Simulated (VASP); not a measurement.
# Sb2Se5 (P2/m) in VASP: a series of runs

The runs below take Sb2Se5 through single point, with PBE.

Program: VASP 6.6.1. These are calculated values, not measurements. Logs are shortened: lines on timing, memory, paths and dates and some standing lists are left out, and cuts for length are marked.

## 1. The cell of the first run

The structure is monoclinic, space group P2/m (No. 10). Conventional cell: a = 6.284 Å, b = 4.510 Å, c = 9.264 Å, α = 90.00°, β = 95.02°, γ = 90.00°. Within 3.4 Å of Sb (site symmetry m) lie 5 Se at 2.58 to 3.03 Å. Se (site symmetry m) has 2 Sb at 2.63 Å and 2 Se at 3.02 Å within 3.5 Å. Within 3.5 Å of Se (site symmetry m) lie 2 Sb at 2.58 to 2.65 Å and 1 Se at 3.46 Å. Within 4.0 Å of Se (site symmetry 2/m) lie 4 Se at 3.02 Å and 2 Sb at 3.03 Å.

The cell was generated, and may not be a known phase.

## 2. Single point, PBE

INCAR

```
ALGO     = Normal         # electronic algorithm
EDIFF    = 1E-6           # SCF threshold, eV
ENCUT    = 500            # plane-wave cutoff, eV
GGA      = PE             # functional
GGA_COMPAT= False        
ISIF     = 2              # what is computed and relaxed
ISMEAR   = 0              # smearing method
LASPH    = True           # aspherical terms in the spheres
LCHARG   = False          # write CHGCAR
LREAL    = False          # projectors in reciprocal space
LWAVE    = False          # write WAVECAR
NBANDS   = 29             # bands
NELM     = 120            # most SCF steps
PREC     = Accurate       # precision mode
SIGMA    = 0.15           # smearing width, eV
```

KPOINTS

```
k-points
0
Gamma
  3 2 2
```

POSCAR

```
Sb2Se5
1.0
    6.2466704835      0.0000000000      0.6793545037
    0.0000000000      4.5097369625      0.0000000000
   -1.8032072037      0.0000000000      9.0863479534
Sb Se
2 5
Direct
    0.1065332197      0.0000000000      0.8249856401
    0.8934667803      0.0000000000      0.1750143599
    0.1770718927      0.5000000000      0.6907030613
    0.8229281073      0.5000000000      0.3092969387
    0.7232176587      0.0000000000      0.9032262621
    0.2767823413      0.0000000000      0.0967737379
    0.0000000000      0.0000000000      0.5000000000
```

Potentials or basis: VASP PAW PBE potentials, release 64 (Sb, Se).

Started as:

```console
$ cat potpaw_PBE.64/Sb/POTCAR potpaw_PBE.64/Se/POTCAR > POTCAR
$ mpirun -np 1 vasp_std > vasp.out
```

OUTCAR:

```text
EDIFF = 1E-6
   ENCUT = 500
   GGA = PE
   ISIF = 2
   ISMEAR = 0
   LASPH = True
   LREAL = False
   NELM = 120
   PREC = Accurate

 ion  position               nearest neighbor table
   1  0.107  0.000  0.825-   5 2.58   3 2.63   3 2.63   6 2.65   7 3.03   2 3.61
   2  0.893  0.000  0.175-   6 2.58   4 2.63   4 2.63   5 2.65   7 3.03   1 3.61
   3  0.177  0.500  0.691-   1 2.63   1 2.63
   4  0.823  0.500  0.309-   2 2.63   2 2.63
   5  0.723  0.000  0.903-   1 2.58   2 2.65
   6  0.277  0.000  0.097-   2 2.58   1 2.65
   7  0.000  0.000  0.500-   1 3.03   2 3.03

  LATTYP: Found a simple monoclinic cell.
 ALAT       =     6.2835033756
 B/A-ratio  =     0.7177105976
 C/A-ratio  =     1.4742644275
 COS(beta)  =    -0.0874661875

  Lattice vectors:

 A1 = (   6.2466704835,   0.0000000000,   0.6793545037)
 A2 = (   0.0000000000,   4.5097369625,   0.0000000000)
 A3 = (  -1.8032072037,   0.0000000000,   9.0863479534)

Analysis of symmetry for initial positions (statically):
=====================================================================
 Subroutine PRICEL returns:
 Original cell was already a primitive cell.

 Routine SETGRP: Setting up the symmetry group for a
 simple monoclinic supercell.

 Subroutine GETGRP returns: Found  4 space group operations
 (whereof  4 operations were pure point group operations)
 out of a pool of  4 trial point group operations.

The static configuration has the point symmetry C_2h.

Analysis of symmetry for dynamics (positions and initial velocities):
=====================================================================
 Subroutine PRICEL returns:
 Original cell was already a primitive cell.

 Routine SETGRP: Setting up the symmetry group for a
 simple monoclinic supercell.

 Subroutine GETGRP returns: Found  4 space group operations
 (whereof  4 operations were pure point group operations)
 out of a pool of  4 trial point group operations.

The dynamic configuration has the point symmetry C_2h.

 Subroutine INISYM returns: Found  4 space group operations
 (whereof  4 operations are pure point group operations),
 and found     1 'primitive' translations

----------------------------------------------------------------------------------------

                                     Primitive cell

  volume of cell :     261.4946

  direct lattice vectors                    reciprocal lattice vectors
     6.246670483  0.000000000  0.679354504     0.156703215  0.000000000  0.031098123
     0.000000000  4.509736962  0.000000000     0.000000000  0.221742423  0.000000000
    -1.803207204  0.000000000  9.086347953    -0.011716152  0.000000000  0.107730119

  length of vectors
     6.283503376  4.509736962  9.263545506     0.159759165  0.221742423  0.108365340

  position of ions in fractional coordinates (direct lattice)
     0.106533220  0.000000000  0.824985640
     0.893466780  0.000000000  0.175014360
     0.177071893  0.500000000  0.690703061
     0.822928107  0.500000000  0.309296939
     0.723217659  0.000000000  0.903226262
     0.276782341  0.000000000  0.096773738
     0.000000000  0.000000000  0.500000000

  ion indices of the primitive-cell ions
   primitive index   ion index
                 1           1
                 2           2
                 3           3
                 4           4
                 5           5
                 6           6
                 7           7

----------------------------------------------------------------------------------------

 KPOINTS: k-points

Automatic generation of k-mesh.
 Grid dimensions read from file:
 generate k-points for:    3    2    2

 Generating k-lattice:

  Cartesian coordinates                     Fractional coordinates (reciprocal lattice)
     0.052234405  0.000000000  0.010366041     0.333333333  0.000000000  0.000000000
     0.000000000  0.110871211  0.000000000     0.000000000  0.500000000  0.000000000
    -0.005858076  0.000000000  0.053865060     0.000000000  0.000000000  0.500000000

  Length of vectors
     0.053253055  0.110871211  0.054182670

  Shift w.r.t. Gamma in fractional coordinates (k-lattice)
     0.000000000  0.000000000  0.000000000

 Subroutine IBZKPT returns following result:
 ===========================================

 Found      8 irreducible k-points:

 Following reciprocal coordinates:
            Coordinates               Weight
  0.000000  0.000000  0.000000      1.000000
  0.333333  0.000000  0.000000      2.000000
  0.000000  0.500000  0.000000      1.000000
  0.333333  0.500000  0.000000      2.000000
  0.000000  0.000000  0.500000      1.000000
  0.333333  0.000000  0.500000      2.000000
  0.000000  0.500000  0.500000      1.000000
  0.333333  0.500000  0.500000      2.000000
   k-points           NKPTS =      8   k-points in BZ     NKDIM =      8   number of bands    NBANDS=     29
   number of dos      NEDOS =    301   number of ions     NIONS =      7
   total plane-waves  NPLWV = 120960
   dimension x,y,z NGX =    48 NGY =   36 NGZ =   70
   dimension x,y,z NGXF=    96 NGYF=   72 NGZF=  140
   ions per type =               2   5
   NGX,Y,Z   is equivalent  to a cutoff of  12.70, 13.27, 12.56 a.u.
   NGXF,Y,Z  is equivalent  to a cutoff of  25.40, 26.54, 25.12 a.u.
 SYSTEM =  unknown system
   PREC   = accura    normal or accurate (medium, high low for compatibility)
   ISTART =      0    job   : 0-new  1-cont  2-samecut
   ICHARG =      2    charge: 1-file 2-atom 10-const
   ISPIN  =      1    spin polarized calculation?
   LNONCOLLINEAR =      F non collinear calculations
   LSORBIT =      F    spin-orbit coupling
   LASPH  =      T    aspherical Exc in radial PAW
   ENCUT  =  500.0 eV  36.75 Ry    6.06 a.u.  11.46  8.22 16.89*2*pi/ulx,y,z
   NELM   =    120;   NELMIN=  2; NELMDL= -5     # of ELM steps
   EDIFF  = 0.1E-05   stopping-criterion for ELM
   LREAL  =      F    real-space projection
   EDIFFG = 0.1E-04   stopping-criterion for IOM
   NSW    =      0    number of steps for IOM
   IBRION =     -1    ionic relax: 0-MD 1-quasi-New 2-CG
   NFREE  =      0    steps in history (QN), initial steepest desc. (CG)
   ISIF   =      2    stress and relaxation
   ISYM   =      2    0-nonsym 1-usesym 2-fastsym
   POTIM  = 0.5000    time-step for ionic-motion
   TEBEG  =    0.0;   TEEND  =   0.0 temperature during run
   PSTRESS=    0.0 pullay stress
   NELECT =      40.0000    total number of electrons
   NUPDOWN=      -1.0000    fix difference up-down
   EMIN   =  10.00;   EMAX   =-10.00  energy-range for DOS
   EFERMI =   0.00;   METHOD = LEGACY
   ISMEAR =     0;   SIGMA  =   0.15  broadening in eV -4-tet -1-fermi 0-gaus
   EFERMI_NEDOS =   21; number of points for ismear=-14 and -15
   IALGO  =     38    algorithm
   IMIX   =      4    mixing-type and parameters
     AMIX     =   0.40;   BMIX     =  1.00
     AMIX_MAG =   1.60;   BMIX_MAG =  1.00
  volume/ion in A,a.u.               =      37.36       252.09
  Fermi-wavevector in a.u.,A,eV,Ry     =   0.875536  1.654523 10.429723  0.766563
  Thomas-Fermi vector in A             =   1.995220
   LORBIT       =      0    0 simple, 1 ext, 2 COOP (PROOUT), +10 PAW based schemes
   GGA     = PE    functional components
   LHFCALC =     F    Hartree Fock is set to
   AEXX    =    0.0000 exact exchange contribution
   IVDW    =     0    specifies the selected vdW correction
   LEPSILON=     F    determine dielectric tensor
   LRPA    =     F    only Hartree local field effects (RPA)
 non-spin polarized calculation
 Gauss-broadening in eV      SIGMA  =   0.15
  energy-cutoff  :      500.00
  volume of cell :      261.49
 maximum number of plane-waves:      6668
 NGX is ok and might be reduce to    48

 number of electron      39.9999997 magnetization

 Free energy of the ion-electron system (eV)
  ---------------------------------------------------
  ext. energy  EPLUGINS =         0.00000000
  ---------------------------------------------------
  free energy    TOTEN  =       -25.69471042 eV

  energy without entropy =      -25.69311732  energy(sigma->0) =      -25.69391387

 E-fermi :   1.5471     XC(G=0):  -7.4658

 val. band max:        1.2919458944   @ k =   0.0000   0.0000   0.0000
 cond. band min:       1.8117217995   @ k =   0.3333   0.5000   0.0000
 fundamental gap:      0.5197759051
 Fermi energy:         1.5471239732

 k-point     1 :       0.0000    0.0000    0.0000
  band No.  band energies     occupation
      1     -12.8660      2.00000
      2     -12.0203      2.00000
      3     -11.7052      2.00000
      4     -10.9183      2.00000
      5      -9.7407      2.00000
      6      -7.0684      2.00000
[... 21 lines left out ...]
     28       5.1156      0.00000
     29       6.4011      0.00000

 k-point     2 :       0.3333    0.0000    0.0000
  band No.  band energies     occupation
      1     -12.7930      2.00000
      2     -12.0135      2.00000
      3     -11.6427      2.00000
      4     -11.1382      2.00000
      5      -9.7535      2.00000
      6      -7.1504      2.00000
[... 21 lines left out ...]
     28       5.2528      0.00000
     29       6.5216      0.00000

 k-point     3 :       0.0000    0.5000    0.0000
  band No.  band energies     occupation
      1     -12.2561      2.00000
      2     -11.4473      2.00000
      3     -11.3189      2.00000
      4     -10.8958      2.00000
      5     -10.6145      2.00000
      6      -8.6539      2.00000
[... 21 lines left out ...]
     28       6.1063      0.00000
     29       6.9542      0.00000

 k-point     4 :       0.3333    0.5000    0.0000
  band No.  band energies     occupation
      1     -12.1173      2.00000
      2     -11.4443      2.00000
      3     -11.3194      2.00000
      4     -11.0907      2.00000
      5     -10.6076      2.00000
      6      -8.7133      2.00000
[... 85 lines left out ...]
     28       5.4705      0.00000
     29       6.6306      0.00000

 k-point     7 :       0.0000    0.5000    0.5000
  band No.  band energies     occupation
      1     -12.2299      2.00000
      2     -11.4417      2.00000
      3     -11.3250      2.00000
      4     -10.9760      2.00000
      5     -10.6523      2.00000
      6      -8.0990      2.00000
[... 21 lines left out ...]
     28       6.3535      0.00000
     29       7.0028      0.00000

 k-point     8 :       0.3333    0.5000    0.5000
  band No.  band energies     occupation
      1     -12.0868      2.00000
      2     -11.4398      2.00000
      3     -11.3244      2.00000
      4     -11.1136      2.00000
      5     -10.7197      2.00000
      6      -8.1595      2.00000
[... 21 lines left out ...]
     28       5.9847      0.00000
     29       7.6707      0.00000

------------------------ aborting loop because EDIFF is reached ----------------------------------------

  FORCE on cell =-STRESS in cart. coord.  units (eV):
  Direction    XX          YY          ZZ          XY          YZ          ZX
  --------------------------------------------------------------------------------------
  -------------------------------------------------------------------------------------
  Total        0.7327615      0.1335952     -0.3487349      0.0000000      0.0000000      0.1649851
  in kB        4.4896303      0.8185380     -2.1366992      0.0000000      0.0000000      1.0108638
  external PRESSURE =       1.0571564 kB  Pullay stress =       0.0000000 kB

 VOLUME and BASIS-vectors are now :
 -----------------------------------------------------------------------------
  energy-cutoff  :      500.00
  volume of cell :      261.49
      direct lattice vectors                 reciprocal lattice vectors
     6.246670483  0.000000000  0.679354504     0.156703215  0.000000000  0.031098123
     0.000000000  4.509736962  0.000000000     0.000000000  0.221742423  0.000000000
    -1.803207204  0.000000000  9.086347953    -0.011716152  0.000000000  0.107730119

 POSITION                                       TOTAL-FORCE (eV/Angst)
 -----------------------------------------------------------------------------------
     -0.82214      0.00000      7.56848         0.046431     -0.000000     -0.006543
      5.26561      0.00000      2.19722        -0.046431     -0.000000      0.006543
     -0.13937      2.25487      6.39626         0.027708      0.000000      0.000582
      4.58283      2.25487      3.36944        -0.027708     -0.000000     -0.000582
      2.88900      0.00000      8.69835        -0.084936     -0.000000      0.017668
      1.55446      0.00000      1.06735         0.084936      0.000000     -0.017668
     -0.90160      0.00000      4.54317        -0.000000     -0.000000     -0.000000
 -----------------------------------------------------------------------------------
    total drift:                               -0.000000     -0.000000     -0.000000

  FREE ENERGIE OF THE ION-ELECTRON SYSTEM (eV)
  ---------------------------------------------------
  free  energy   TOTEN  =       -25.6947104182 eV

  energy  without entropy=      -25.6931173224  energy(sigma->0) =      -25.69391387
```

Wall time 83 s (1 thread of Intel Xeon 8481C, shared host); peak memory 0.34 GiB.

Results:

```yaml
Free_energy: -25.6947 eV
Pressure: 0.1 GPa
Largest_force: 0.087 eV/Å
Band_gap_on_the_k_mesh: zero (bands 20 and 21 overlap by 1.15 eV)
```

Forces on the atoms (eV/Å):
```
Sb   0.046  0.000 -0.007
Sb  -0.046  0.000  0.007
Se   0.028  0.000  0.001
Se  -0.028  0.000 -0.001
Se  -0.085  0.000  0.018
Se   0.085  0.000 -0.018
Se   0.000  0.000  0.000
```

Caveat: the k points lie up to 0.70 Å⁻¹ apart, too coarse for converged energies and pressures of a metal; spin-orbit coupling is left out, which moves the levels of the heavy elements.

## 3. Single point, PBE

This run uses another cell than the first one, of 29.72 Å³/atom.

INCAR

```
SYSTEM = Sb2Se5
PREC = Accurate
ENCUT = 500
EDIFF = 1E-6
ISMEAR = 0
SIGMA = 0.15
LREAL = .False.
LASPH = .True.
NELM = 120
ALGO = Normal
ISIF = 2
LWAVE = .False.
LCHARG = .False.
GGA = PE
NBANDS = 29
GGA_COMPAT = .False.
```

KPOINTS

```
Automatic mesh
0
Gamma
  3 2 2
  0 0 0
```

POSCAR

```
Sb2Se5
1.0
    3.7416561036      0.0000000000     -0.7269544504
    0.0000000000      9.8719316738      0.0000000000
   -1.5648595189      0.0000000000      5.9360714450
Sb Se
2 5
Direct
    0.5000000000      0.0000000000      0.0000000000
    0.0000000000      0.5000000000      0.0000000000
    0.0000000000      0.5000000000      0.5000000000
    0.0000000000      0.2068925615      0.0000000000
    0.0000000000      0.7931074385      0.0000000000
    0.5000000000      0.6867954396      0.5000000000
    0.5000000000      0.3132045604      0.5000000000
```

Potentials or basis: VASP PAW PBE potentials, release 64 (Sb, Se).

Started as:

```console
$ cat potpaw_PBE.64/Sb/POTCAR potpaw_PBE.64/Se/POTCAR > POTCAR
$ mpirun -np 1 vasp_std > vasp.out
```

It took 47 s on 1 thread of Intel Xeon 8481C, shared host; peak memory 0.3 GiB.

Results (log left out):

| Property | Result |
| --- | --- |
| Free energy | -24.1028 eV |
| Pressure | 0.4 GPa |
| Largest force | 0.072 eV/Å |
| Band gap on the k mesh | zero (bands 20 and 21 overlap by 1.06 eV) |

Forces on the atoms (eV/Å):
```
Sb   0.000  0.000  0.000
Sb   0.000  0.000  0.000
Se   0.000  0.000  0.000
Se   0.000  0.010  0.000
Se   0.000 -0.010  0.000
Se   0.000 -0.072  0.000
Se   0.000  0.072  0.000
```

Stress tensor (GPa, compression positive):
```
 0.37  0.00 -0.32
 0.00  0.45  0.00
-0.32  0.00  0.26
```

Levels at points of the mesh, in eV from the Fermi level:
| k point | band 16 | band 17 | band 18 | band 19 | band 20 | band 21 | band 22 | band 23 | band 24 | band 25 |
| --- | --- | --- | --- | --- | --- | --- | --- | --- | --- | --- |
| (0.00, 0.00, 0.00) | -1.72 | -0.85 | -0.70 | -0.54 | 0.42 | 0.63 | 0.82 | 1.02 | 1.56 | 2.56 |
| (0.00, 0.50, 0.00) | -1.95 | -1.38 | -1.30 | -1.20 | 0.52 | 0.67 | 1.56 | 1.80 | 2.15 | 2.43 |
| (0.00, 0.00, 0.50) | -1.52 | -1.35 | -1.31 | -1.11 | -0.43 | 0.44 | 0.91 | 0.98 | 0.98 | 1.51 |
| (0.00, 0.50, 0.50) | -1.72 | -1.44 | -1.29 | -0.82 | -0.17 | 0.32 | 0.53 | 0.93 | 1.54 | 1.82 |

Caveat: the k points lie up to 0.61 Å⁻¹ apart, too coarse for converged energies and pressures of a metal; spin-orbit coupling is left out, which moves the levels of the heavy elements.

The gap in the log of VASP goes by the Fermi energy; the results here count the filled bands.